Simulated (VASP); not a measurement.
GaSb3: single point with r2SCAN

GaSb3:

```
CELL_PARAMETERS angstrom
0.00000 3.73060 3.73060
3.73060 0.00000 3.73060
3.73060 3.73060 0.00000
ATOMIC_POSITIONS crystal
Sb 0.50000 0.50000 0.50000
Sb 0.75000 0.75000 0.75000
Sb 0.25000 0.25000 0.25000
Ga 0.00000 0.00000 0.00000
```

```json
{
  "Program": "VASP 6.6.1",
  "Task": "single point",
  "Functional": "r2SCAN",
  "Potentials or basis": "VASP PAW PBE potentials, release 64 (Sb, Ga_d)",
  "Cutoff": "550 eV",
  "k mesh": "6 × 6 × 6",
  "Occupations": "fermi-dirac, width 0.05 eV",
  "Spin": "no spin polarisation"
}
```

```
Pressure               : -1.5 GPa
Band gap on the k mesh : zero (bands 14 and 15 overlap by 3.80 eV)
```

Levels at points of the mesh, in eV from the Fermi level:
```tsv
k point	band 10	band 11	band 12	band 13	band 14	band 15	band 16	band 17	band 18	band 19
(0.00, 0.00, 0.00)	-2.82	-2.82	-2.82	-2.68	-2.68	-2.68	-0.89	-0.89	-0.89	3.74
(0.50, 0.00, 0.00)	-3.88	-3.88	-2.87	-2.87	-0.54	-0.12	2.07	2.07	3.03	3.03
(0.50, 0.50, 0.00)	-5.56	-5.56	0.65	0.91	0.91	0.99	1.78	1.78	1.95	3.75
```

It took 2.4 min on 1 thread of Intel Xeon 8481C, on a shared host, peak memory 0.27 GiB.

Caveat: the PAW data sets were made with another functional, which shifts forces and pressure a little; spin-orbit coupling is left out, which moves the levels of the heavy elements.
